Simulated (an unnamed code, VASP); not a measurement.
# One calculation of Be, two programs

```
Be
1.0
     1.79136    0.00000    0.00000
     0.00000    1.79136    0.00000
     0.00000    0.00000    3.03723
Be
1
Direct
  0.00000 0.00000 0.50000
```

Alike in both runs: task relaxation of cell and atoms; functional PBE; k mesh 10 × 10 × 6; occupations gaussian, width 0.1 eV; no spin polarisation.

|  | VASP | unnamed code |
| --- | --- | --- |
| version | VASP 6.6.1 | unnamed code |
| potentials or method | VASP PAW PBE potentials, release 64 (Be), cutoff 600 eV | scalar-relativistic, plane waves, PAW |
| valence electrons in the cell | 2 | 2 |

The unnamed code gave:

| Item | Value |
| --- | --- |
| gap on the k mesh at the Fermi level, each at its own relaxed structure (eV) | none |
| relaxed volume (Å³/atom) | 11.35 |
| relaxed length of the cell vector where the two differ most in proportion (Å) | 2.813 |

**Question.** What did VASP give for the same quantities?

**Answer.** gap on the k mesh at the Fermi level, each at its own relaxed structure (eV): none; relaxed volume (Å³/atom): 11.39; relaxed length of the cell vector where the two differ most in proportion (Å): 2.819.

A gap of «none» marks a metal or a gap that the smearing closes.

Noted on VASP's run: the volume moved by over 15 %.

Cost of the runs:

|  | VASP | unnamed code |
| --- | --- | --- |
| wall time | not given | 6.7 s |
| run on | 1 core | 1 thread |
| processor | Intel Xeon 6975P-C (Granite Rapids) | Intel Xeon at 2.5 GHz (Skylake/Cascade Lake) |
| launch command | `mpirun -np 1 vasp_std > vasp.out` | `dft run input.yaml --threads 1 --pin off --max-ram 2560MiB --backend cpu --events-out ev --progress --plain --runs-dir out` |

Each time is that of a single run on a host shared with other jobs, which can slow it. The unnamed code's time covers its whole relaxation, of 6 steps. The unnamed code was a development build.
